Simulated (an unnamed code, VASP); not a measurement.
**ZrH4: VASP beside the unnamed code**

```xyz
5
Lattice="3.1724 0.0000 0.0000 0.0000 3.1724 0.0000 0.0000 0.0000 3.1724" Properties=species:S:1:pos:R:3 pbc="T T T"
Zr    0.0000    0.0000    0.0000
H     1.5862    1.5862    1.5862
H     0.0000    1.5862    1.5862
H     1.5862    0.0000    1.5862
H     1.5862    1.5862    0.0000
```

Alike in both runs: functional PBE; k mesh 12 × 12 × 12; occupations gaussian, width 0.1 eV; no spin polarisation.

The unnamed code relaxed the structure, and its values are those at the end. VASP's run is a single point on that final structure, the one shown.

```csv
,VASP,unnamed code
version,VASP 6.6.1,unnamed code
potentials or method,"VASP PAW PBE potentials, release 64 (Zr_sv, H)","scalar-relativistic, plane waves, PAW"
plane-wave cutoff (eV),520,420
valence electrons in the cell,16,16
```

|  | VASP | unnamed code | unnamed code less VASP |
| --- | --- | --- | --- |
| gap on the k mesh at the Fermi level (eV) | none | none | - |
| pressure (GPa) | -0.2 | 0.0 | +0.17 |

A gap of «none» marks a metal or a gap that the smearing closes. With one functional, cell and mesh, what is left measures potentials, basis and numerics.

Run times:

- unnamed code: 22 s of wall time on 1 thread of an Intel Xeon at 2.5 GHz (Skylake/Cascade Lake), started by `dft run input.yaml --threads 1 --pin off --max-ram 2560MiB --backend cpu --events-out ev --progress --plain --runs-dir out`.

Each time is that of a single run on a shared host, so it is rough. The unnamed code's time covers its whole relaxation, of 4 steps. The unnamed code was a development build. These times show the scale of the cost.
